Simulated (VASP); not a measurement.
Here is a VASP 6.6.1 calculation.

The input INCAR:

```
SYSTEM = Pt
PREC     = Accurate       ! precision mode
ENCUT    = 520            ! plane-wave cutoff, eV
EDIFF    = 1E-6           ! SCF threshold, eV
ISMEAR   = 0              ! smearing method
SIGMA    = 0.15           ! smearing width, eV
LREAL    = .FALSE.        ! projectors in reciprocal space
LASPH    = .TRUE.         ! aspherical terms in the spheres
NELM     = 80             ! most SCF steps
ALGO     = Fast           ! electronic algorithm
ISIF     = 2              ! what is computed and relaxed
LWAVE    = .FALSE.        ! write WAVECAR
LCHARG   = .FALSE.        ! write CHGCAR
GGA      = CA             ! functional
NBANDS   = 11             ! bands
```

Contents of KPOINTS:

```
Automatic mesh
0
G
  22 22 22
  0 0 0
```

File POSCAR:

```
Pt
1.0
   -1.7077492068      1.5145204371      1.5145204371
    1.5145204371     -1.7077492068      1.5145204371
    1.5145204371      1.5145204371     -1.7077492068
Pt
1
Direct
    0.0000000000      0.0000000000      0.0000000000
```

Potentials or basis: VASP PAW LDA potentials, release 64 (Pt).

Command:

```sh
$ cat potpaw_LDA.64/Pt/POTCAR > POTCAR
$ mpirun -np 1 vasp_std > vasp.out
```

Q: Estimate the band gap on the k mesh.

A: Zero (bands 5 and 6 overlap by 4.78 eV).

Q: What does it give for the pressure?

A: 58.9 GPa.

Stress tensor (GPa, compression positive):
```
58.94 49.22 49.22
49.22 58.94 49.22
49.22 49.22 58.94
```

Caveat: the cell stands under pressure; spin-orbit coupling is left out, which moves the levels of the heavy elements.

Cost: the LDA single point behind this needed 2.2 min of wall time on one MPI rank of Intel Xeon Platinum 8375C (Ice Lake). The host was shared, so the time is rough.
